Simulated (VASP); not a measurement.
# Mg (P6_3/mmc) in VASP: single point with r2SCAN

Aim: the single point of Mg with r2SCAN.

All numbers are computed with VASP 6.6.1; they aren't measurements. Logs are shortened: lines on timing, memory, paths and dates and some standing lists are left out, and cuts for length are marked.

### 1 The cell of the first run

The structure is hexagonal, space group P6_3/mmc (No. 194). The conventional cell has a = 3.078 Å, b = 3.078 Å, c = 5.342 Å, α = 90.00°, β = 90.00°, γ = 120.00°. Within 4.1 Å of Mg (site symmetry -6m2) lie 12 Mg at 3.08 to 3.21 Å.

### 2 Single point, r2SCAN

POSCAR reads:

```
Mg
1.0
    3.0784702614      0.0000000000      0.0000000000
   -1.5392351307      2.6660334512      0.0000000000
    0.0000000000      0.0000000000      5.3420101808
Mg
2
Direct
    0.6666666667      0.3333333333      0.2500000000
    0.3333333333      0.6666666667      0.7500000000
```

INCAR.step1 reads:

```
SYSTEM = Mg
ALGO = Normal
EDIFF = 1E-5
ENCUT = 660
GGA = PE
GGA_COMPAT = .False.
ISMEAR = 0
LASPH = .True.
LCHARG = .False.
LREAL = .False.
LWAVE = .True.
NBANDS = 9
NELM = 120
PREC = Accurate
SIGMA = 0.1
```

INCAR.step2 reads:

```
SYSTEM = Mg
ALGO = Normal
EDIFF = 1E-6
ENCUT = 660
GGA_COMPAT = .False.
ISIF = 2
ISMEAR = 0
ISTART = 1
LASPH = .True.
LCHARG = .False.
LMIXTAU = .True.
LREAL = .False.
LWAVE = .False.
METAGGA = R2SCAN
NBANDS = 9
NELM = 120
PREC = Accurate
SIGMA = 0.1
```

KPOINTS reads:

```
k-points
0
Gamma
  12 12 7
  0 0 0
```

Potentials or basis: VASP PAW PBE potentials, release 64 (Mg).

Command:

```
$ cat potpaw_PBE.64/Mg/POTCAR > POTCAR
$ cp INCAR.step1 INCAR
$ mpirun -np 1 vasp_std > vasp.out
$ cp INCAR.step2 INCAR
$ mpirun -np 1 vasp_std > vasp.out
```

OUTCAR:

```text
SYSTEM = Mg
   EDIFF = 1E-6
   ENCUT = 660
   ISIF = 2
   ISMEAR = 0
   ISTART = 1
   LASPH = .True.
   LREAL = .False.
   METAGGA = R2SCAN
   NELM = 120
   PREC = Accurate

 ion  position               nearest neighbor table
   1  0.667  0.333  0.250-   2 3.21   2 3.21   2 3.21   2 3.21   2 3.21   2 3.21
   2  0.333  0.667  0.750-   1 3.21   1 3.21   1 3.21   1 3.21   1 3.21   1 3.21

  LATTYP: Found a hexagonal cell.
 ALAT       =     3.0784702614
 C/A-ratio  =     1.7352807489

  Lattice vectors:

 A1 = (   3.0784702614,   0.0000000000,   0.0000000000)
 A2 = (  -1.5392351307,   2.6660334512,   0.0000000000)
 A3 = (   0.0000000000,   0.0000000000,   5.3420101808)

Analysis of symmetry for initial positions (statically):
=====================================================================
 Subroutine PRICEL returns:
 Original cell was already a primitive cell.

 Routine SETGRP: Setting up the symmetry group for a
 hexagonal supercell.

 Subroutine GETGRP returns: Found 24 space group operations
 (whereof 12 operations were pure point group operations)
 out of a pool of 24 trial point group operations.

The static configuration has the point symmetry D_3d.
 The point group associated with its full space group is D_6h.

Analysis of symmetry for dynamics (positions and initial velocities):
=====================================================================
 Subroutine PRICEL returns:
 Original cell was already a primitive cell.

 Routine SETGRP: Setting up the symmetry group for a
 hexagonal supercell.

 Subroutine GETGRP returns: Found 24 space group operations
 (whereof 12 operations were pure point group operations)
 out of a pool of 24 trial point group operations.

The dynamic configuration has the point symmetry D_3d.
 The point group associated with its full space group is D_6h.

 Subroutine INISYM returns: Found 24 space group operations
 (whereof 12 operations are pure point group operations),
 and found     1 'primitive' translations

----------------------------------------------------------------------------------------

                                     Primitive cell

  volume of cell :      43.8435

  direct lattice vectors                    reciprocal lattice vectors
     3.078470261  0.000000000  0.000000000     0.324836661  0.187544534  0.000000000
    -1.539235131  2.666033451  0.000000000     0.000000000  0.375089067  0.000000000
     0.000000000  0.000000000  5.342010181     0.000000000  0.000000000  0.187195450

  length of vectors
     3.078470261  3.078470261  5.342010181     0.375089067  0.375089067  0.187195450

  position of ions in fractional coordinates (direct lattice)
     0.666666667  0.333333333  0.250000000
     0.333333333  0.666666667  0.750000000

  ion indices of the primitive-cell ions
   primitive index   ion index
                 1           1
                 2           2

----------------------------------------------------------------------------------------

 KPOINTS: k-points

Automatic generation of k-mesh.
 Grid dimensions read from file:
 generate k-points for:   12   12    7

 Generating k-lattice:

  Cartesian coordinates                     Fractional coordinates (reciprocal lattice)
     0.027069722  0.015628711  0.000000000     0.083333333  0.000000000  0.000000000
     0.000000000  0.031257422  0.000000000     0.000000000  0.083333333  0.000000000
     0.000000000  0.000000000  0.026742207     0.000000000  0.000000000  0.142857143

  Length of vectors
     0.031257422  0.031257422  0.026742207

  Shift w.r.t. Gamma in fractional coordinates (k-lattice)
     0.000000000  0.000000000  0.000000000

 Subroutine IBZKPT returns following result:
 ===========================================

 Found     76 irreducible k-points:

 Following reciprocal coordinates:
            Coordinates               Weight
  0.000000  0.000000  0.000000      1.000000
  0.083333  0.000000  0.000000      6.000000
  0.166667  0.000000  0.000000      6.000000
  0.250000  0.000000  0.000000      6.000000
  0.333333  0.000000  0.000000      6.000000
  0.416667  0.000000  0.000000      6.000000
[... 16 lines left out ...]
  0.250000  0.000000  0.142857     12.000000
  0.333333  0.000000  0.142857     12.000000
 [... further k-points ...]
   k-points           NKPTS =     76   k-points in BZ     NKDIM =     76   number of bands    NBANDS=      9
   number of dos      NEDOS =    301   number of ions     NIONS =      2
   total plane-waves  NPLWV =  37632
   dimension x,y,z NGX =    28 NGY =   28 NGZ =   48
   dimension x,y,z NGXF=    56 NGYF=   56 NGZF=   96
   ions per type =               2
   NGX,Y,Z   is equivalent  to a cutoff of  15.12, 15.12, 14.94 a.u.
   NGXF,Y,Z  is equivalent  to a cutoff of  30.24, 30.24, 29.88 a.u.
 SYSTEM =  Mg
   PREC   = accura    normal or accurate (medium, high low for compatibility)
   ISTART =      1    job   : 0-new  1-cont  2-samecut
   ICHARG =      0    charge: 1-file 2-atom 10-const
   ISPIN  =      1    spin polarized calculation?
   LNONCOLLINEAR =      F non collinear calculations
   LSORBIT =      F    spin-orbit coupling
   LASPH  =      T    aspherical Exc in radial PAW
   ENCUT  =  660.0 eV  48.51 Ry    6.96 a.u.   6.45  6.45 11.19*2*pi/ulx,y,z
   NELM   =    120;   NELMIN=  2; NELMDL=  0     # of ELM steps
   EDIFF  = 0.1E-05   stopping-criterion for ELM
   LREAL  =      F    real-space projection
   EDIFFG = 0.1E-04   stopping-criterion for IOM
   NSW    =      0    number of steps for IOM
   IBRION =     -1    ionic relax: 0-MD 1-quasi-New 2-CG
   NFREE  =      0    steps in history (QN), initial steepest desc. (CG)
   ISIF   =      2    stress and relaxation
   ISYM   =      2    0-nonsym 1-usesym 2-fastsym
   POTIM  = 0.5000    time-step for ionic-motion
   TEBEG  =    0.0;   TEEND  =   0.0 temperature during run
   PSTRESS=    0.0 pullay stress
   NELECT =       4.0000    total number of electrons
   NUPDOWN=      -1.0000    fix difference up-down
   EMIN   =  10.00;   EMAX   =-10.00  energy-range for DOS
   EFERMI =   0.00;   METHOD = LEGACY
   ISMEAR =     0;   SIGMA  =   0.10  broadening in eV -4-tet -1-fermi 0-gaus
   EFERMI_NEDOS =   21; number of points for ismear=-14 and -15
   IALGO  =     38    algorithm
   IMIX   =      4    mixing-type and parameters
     AMIX     =   0.40;   BMIX     =  1.00
     AMIX_MAG =   1.60;   BMIX_MAG =  1.00
  volume/ion in A,a.u.               =      21.92       147.94
  Fermi-wavevector in a.u.,A,eV,Ry     =   0.736987  1.392703  7.389999  0.543150
  Thomas-Fermi vector in A             =   1.830559
   LORBIT       =      0    0 simple, 1 ext, 2 COOP (PROOUT), +10 PAW based schemes
   METAGGA = R2SCAN    functional components
   LHFCALC =     F    Hartree Fock is set to
   AEXX    =    0.0000 exact exchange contribution
   IVDW    =     0    specifies the selected vdW correction
   LEPSILON=     F    determine dielectric tensor
   LRPA    =     F    only Hartree local field effects (RPA)
 non-spin polarized calculation
 Gauss-broadening in eV      SIGMA  =   0.10
  energy-cutoff  :      660.00
  volume of cell :       43.84
 maximum number of plane-waves:      1714
 NGX is ok and might be reduce to    28

 number of electron       4.0000000 magnetization

 Free energy of the ion-electron system (eV)
  ---------------------------------------------------
  ext. energy  EPLUGINS =         0.00000000
  ---------------------------------------------------
  free energy    TOTEN  =        -8.25704943 eV

  energy without entropy =       -8.25131087  energy(sigma->0) =       -8.25418015

 E-fermi :   2.8889     XC(G=0):  -9.1901

 val. band max:        2.8866262198   @ k =   0.0833   0.0833   0.1429
 cond. band min:       2.8905790725   @ k =   0.5000   0.0000   0.4286
 fundamental gap:      0.0039528528
 Fermi energy:         2.8888560365

 k-point     1 :       0.0000    0.0000    0.0000
  band No.  band energies     occupation
      1      -4.7068      2.00000
      2       0.5390      2.00000
      3       1.0559      2.00000
      4      14.9839      0.00000
      5      15.6371      0.00000
      6      15.6371      0.00000
      7      16.0606      0.00000
      8      16.0606      0.00000
      9      16.9660      0.00000

 k-point     2 :       0.0833    0.0000    0.0000
  band No.  band energies     occupation
      1      -4.5500      2.00000
      2       0.6843      2.00000
      3       1.2061      2.00000
      4      13.0848      0.00000
      5      14.4592      0.00000
      6      14.9177      0.00000
      7      15.8477      0.00000
      8      17.0700      0.00000
      9      17.3132      0.00000

 k-point     3 :       0.1667    0.0000    0.0000
  band No.  band energies     occupation
      1      -4.0812      2.00000
      2       1.1206      2.00000
      3       1.6502      2.00000
      4      10.2511      0.00000
      5      13.3189      0.00000
      6      13.5476      0.00000
      7      15.1350      0.00000
      8      15.4319      0.00000
      9      17.4472      0.00000

 k-point     4 :       0.2500    0.0000    0.0000
  band No.  band energies     occupation
      1      -3.3051      2.00000
      2       1.8485      2.00000
      3       2.3616      2.00000
      4       7.6012      0.00000
      5      11.8087      0.00000
      6      12.3932      0.00000
      7      12.4243      0.00000
      8      14.5411      0.00000
      9      16.9369      0.00000
[... 205 lines left out ...]
 k-point    22 :       0.1667    0.0000    0.1429
  band No.  band energies     occupation
      1      -3.9671      2.00000
      2      -0.0606      2.00000
      3       3.0289      0.04768
      4      10.3405      0.00000
      5      13.2680      0.00000
      6      13.4133      0.00000
      7      13.6171      0.00000
      8      15.4677      0.00000
      9      16.7099      0.00000

 k-point    23 :       0.2500    0.0000    0.1429
  band No.  band energies     occupation
      1      -3.1919      2.00000
      2       0.6786      2.00000
      3       3.7178      0.00000
      4       7.7112      0.00000
      5      10.9785      0.00000
      6      12.5196      0.00000
      7      12.9101      0.00000
      8      14.4430      0.00000
      9      15.7450      0.00000

 k-point    24 :       0.3333    0.0000    0.1429
  band No.  band energies     occupation
      1      -2.1183      2.00000
      2       1.6872      2.00000
      3       4.3720      0.00000
      4       5.6390      0.00000
      5       8.7052      0.00000
      6      11.2064      0.00000
      7      11.8796      0.00000
      8      13.7362      0.00000
      9      15.2225      0.00000

 [... further k-points ...]

------------------------ aborting loop because EDIFF is reached ----------------------------------------

  FORCE on cell =-STRESS in cart. coord.  units (eV):
  Direction    XX          YY          ZZ          XY          YZ          ZX
  --------------------------------------------------------------------------------------
  -------------------------------------------------------------------------------------
  Total        0.7511450      0.7511450     -0.5012994     -0.0000000      0.0000000      0.0000000
  in kB       27.4491630     27.4491630    -18.3190297     -0.0000000      0.0000000      0.0000000
  external PRESSURE =      12.1930988 kB  Pullay stress =       0.0000000 kB

 VOLUME and BASIS-vectors are now :
 -----------------------------------------------------------------------------
  energy-cutoff  :      660.00
  volume of cell :       43.84
      direct lattice vectors                 reciprocal lattice vectors
     3.078470261  0.000000000  0.000000000     0.324836661  0.187544534  0.000000000
    -1.539235131  2.666033451  0.000000000     0.000000000  0.375089067  0.000000000
     0.000000000  0.000000000  5.342010181     0.000000000  0.000000000  0.187195450

 POSITION                                       TOTAL-FORCE (eV/Angst)
 -----------------------------------------------------------------------------------
      1.53924      0.88868      1.33550         0.000000     -0.000000      0.000000
     -0.00000      1.77736      4.00651        -0.000000      0.000000      0.000000
 -----------------------------------------------------------------------------------
    total drift:                                0.000000     -0.000000      0.000000

  FREE ENERGIE OF THE ION-ELECTRON SYSTEM (eV)
  ---------------------------------------------------
  free  energy   TOTEN  =        -8.2570494253 eV

  energy  without entropy=       -8.2513108656  energy(sigma->0) =       -8.25418015
```

Run time: 2.6 min. Hardware: 1 thread of Intel Xeon 8481C, shared host; peak memory 0.22 GiB.

Results:

```
Free energy            : -8.2570 eV
Pressure               : 1.2 GPa
Band gap on the k mesh : zero (bands 2 and 3 overlap by 2.96 eV)
```

Levels at points of the mesh, in eV from the Fermi level:
```
           k point  band 1  band 2  band 3  band 4  band 5  band 6
(0.00, 0.00, 0.00)   -7.60   -2.35   -1.83   12.10   12.75   12.75
(0.50, 0.00, 0.00)   -2.27   -1.99    2.82    3.00    3.25    3.89
```

Caveat: the PAW data sets were made with another functional, which shifts forces and pressure a little.
